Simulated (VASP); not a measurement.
A run of VASP 6.6.1:

The input INCAR:

```
SYSTEM = Cd
PREC = Accurate
ENCUT = 520
EDIFF = 1E-6
ISMEAR = -1
SIGMA = 0.05
LREAL = .False.
LASPH = .True.
NELM = 60
ALGO = Fast
ISIF = 2
LWAVE = .False.
LCHARG = .False.
GGA = PE
NBANDS = 32
```

The input KPOINTS:

```
Automatic mesh
0
Gamma
  10 10 3
  0 0 0
```

Contents of POSCAR:

```
Cd
1.0
    3.1337705635      0.0000000000      0.0000000000
   -1.5668852817      2.7139249176      0.0000000000
    0.0000000000      0.0000000000     10.5679992398
Cd
4
Direct
    0.6666666667      0.3333333333      0.7500000000
    0.0000000000      0.0000000000      0.5000000000
    0.3333333333      0.6666666667      0.2500000000
    0.0000000000      0.0000000000      0.0000000000
```

Potentials or basis: VASP PAW PBE potentials, release 64 (Cd).

Command:

```console
$ cat potpaw_PBE.64/Cd/POTCAR > POTCAR
$ mpirun -np 1 vasp_std > vasp.out
```

Hardware: 1 thread of Intel Xeon 8259CL (shared host).

Question: How long does it take, and how much memory?

Answer: It took 88 s on 1 thread of Intel Xeon 8259CL (shared host), peak memory 0.23 GiB. Counts: scf iterations 12, k points 28.
